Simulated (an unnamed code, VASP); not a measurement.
# Two plane-wave programs on Sc

Contents of INCAR:

```
PREC = Accurate ; ENCUT = 520
EDIFF = 1E-6 ; ISMEAR = 0
SIGMA = 0.1 ; LREAL = F
LASPH = T ; NELM = 100
ALGO = Normal ; ISIF = 2
LWAVE = F ; LCHARG = F
GGA = CA ; NBANDS = 18
```

KPOINTS

```
Automatic mesh
0
Gamma
  6 6 4
```

The input POSCAR:

```
Sc
1.0
    3.2912249500      0.0000000000      0.0000000000
   -1.6456124800      2.8502844200      0.0000000000
    0.0000000000      0.0000000000      5.3325723900
Sc
2
Direct
    0.3333333300      0.6666666700      0.2500000000
    0.6666666700      0.3333333300      0.7500000000
```

Input for the unnamed code:

```yaml
crystal:
  lattice:
    - [3.29122495, 0.0, 0.0]
    - [-1.64561248, 2.85028442, 0.0]
    - [0.0, 0.0, 5.33257239]
  atoms:
    - { symbol: Sc, position: [0.33333333, 0.66666667, 0.25] }
    - { symbol: Sc, position: [0.66666667, 0.33333333, 0.75] }
basis:
  ecutwfc: 420
kpoints:
  mp_grid: { grid: [6, 6, 4] }
hamiltonian:
  xc: lda
  pseudopotentials: { kind: paw, paw: { folder: soft_1 } }
scf:
  occupations: { method: gaussian, width: 0.1 }
output:
  forces: true
  stress: true
  eigenvalues: true
```

Alike in both runs: task single point; functional LDA; k mesh 6 × 6 × 4; occupations gaussian, width 0.1 eV; no spin polarisation.

|  | VASP | unnamed code |
| --- | --- | --- |
| version | VASP 6.6.1 | unnamed code |
| potentials or method | VASP PAW LDA potentials, release 64 (Sc_sv) | scalar-relativistic, plane waves, PAW |
| plane-wave cutoff (eV) | 520 | 420 |
| valence electrons in the cell | 22 | 22 |

The unnamed code gave:

| Quantity | Value |
| --- | --- |
| gap on the k mesh at the Fermi level (eV) | none |
| pressure (GPa) | -5.4 |
| traceless stress, the component that is largest in VASP (GPa) | -2.20 |

**Question.** Estimate VASP's values.

**Answer.** gap on the k mesh at the Fermi level (eV): none; pressure (GPa): -5.3; traceless stress, the component that is largest in VASP (GPa): -2.23.

The unnamed code warns that its potentials were made for another functional, while VASP's fit it. LDA's correlation is that of Perdew and Zunger in VASP and of Perdew and Wang (1992) in the unnamed code. A gap of «none» marks a metal or a gap that the smearing closes.

The k mesh is coarse, so the values compare programs but aren't converged.

How long it took:

|  | unnamed code | VASP |
| --- | --- | --- |
| wall time | 0.27 s | not given |
| run on | 4 threads | 1 core |
| processor | Intel Xeon 6975P-C (Granite Rapids) | Intel Xeon Platinum 8259CL (Skylake/Cascade Lake) |
| launch command | `dft run input.yaml --threads 4 --pin off --max-ram 10240MiB --backend cpu --events-out ev --progress --plain --runs-dir out` | `mpirun -np 1 vasp_std > vasp.out` |

Each time is that of a single run on a host shared with other jobs, which can slow it. A run may also have computed things that aren't shown. The unnamed code was a development build. These times show the scale of the cost.
